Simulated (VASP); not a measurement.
Input of a VASP 6.6.1 run:

Contents of POSCAR:

```
Li2Se
1.0
    0.0000000000      2.9934588661      2.9934588661
    2.9934588661      0.0000000000      2.9934588661
    2.9934588661      2.9934588661      0.0000000000
Li Se
2 1
Direct
    0.2500000000      0.2500000000      0.2500000000
    0.7500000000      0.7500000000      0.7500000000
    0.0000000000      0.0000000000      0.0000000000
```

File INCAR.step1:

```
ALGO     = Normal         # electronic algorithm
EDIFF    = 1E-8           # SCF threshold, eV
ENCUT    = 500            # plane-wave cutoff, eV
GGA      = PE             # functional
ISMEAR   = 0              # smearing method
LASPH    = True           # aspherical terms in the spheres
LCHARG   = False          # write CHGCAR
LREAL    = False          # projectors in reciprocal space
LWAVE    = True           # write WAVECAR
NELM     = 60             # most SCF steps
PREC     = Accurate       # precision mode
SIGMA    = 0.01           # smearing width, eV
```

The input INCAR.step2:

```
ALGO     = Exact          # electronic algorithm
EDIFF    = 1E-8           # SCF threshold, eV
ENCUT    = 500            # plane-wave cutoff, eV
GGA      = PE             # functional
ISMEAR   = 0              # smearing method
ISTART   = 1            
LASPH    = True           # aspherical terms in the spheres
LCHARG   = False          # write CHGCAR
LOPTICS  = True           # frequency-dependent dielectric function
LREAL    = False          # projectors in reciprocal space
LWAVE    = True           # write WAVECAR
NBANDS   = 75             # bands
NELM     = 1              # most SCF steps
PREC     = Accurate       # precision mode
SIGMA    = 0.01           # smearing width, eV
```

The input INCAR.step3:

```
ALGO     = EVGW0          # electronic algorithm
EDIFF    = 1E-8           # SCF threshold, eV
ENCUT    = 500            # plane-wave cutoff, eV
ENCUTGW  = 150.0          # cutoff of the response function
GGA      = PE             # functional
ISMEAR   = 0              # smearing method
ISTART   = 1            
LASPH    = True           # aspherical terms in the spheres
LCHARG   = False          # write CHGCAR
LREAL    = False          # projectors in reciprocal space
LWAVE    = False          # write WAVECAR
NBANDS   = 75             # bands
NBANDSGW = 12           
NELMGW   = 1            
NOMEGA   = 96             # frequency points
OMEGAMAX = 20           
PREC     = Accurate       # precision mode
PRECFOCK = Fast         
SIGMA    = 0.01           # smearing width, eV
```

KPOINTS

```
k-points
0
Gamma
  4 4 4
```

Potentials or basis: VASP PAW PBE potentials, release 64 (Li_GW, Se_GW).

Command:

```console
$ cat potpaw_PBE.64/Li_GW/POTCAR potpaw_PBE.64/Se_GW/POTCAR > POTCAR
$ cp INCAR.step1 INCAR
$ mpirun -np 1 vasp_std > vasp.out
$ cp INCAR.step2 INCAR
$ mpirun -np 1 vasp_std > vasp.out
$ cp INCAR.step3 INCAR
$ mpirun -np 1 vasp_std > vasp.out
```

Predict the quasiparticle gap.

4.31 eV.

What does it give for the least direct quasiparticle gap?

4.91 eV.

Estimate the least direct gap of the starting levels on the mesh.

3.41 eV.

Caveat: the k points lie up to 0.45 Å⁻¹ apart; bands, screening cutoff and mesh are small and nothing is extrapolated, so the quasiparticle values aren't converged.

Run time: the VASP run behind this (3 atoms in its input) needed 3.5 min on one MPI rank of Intel Xeon Platinum 8375C (Ice Lake). The host was shared with other jobs.
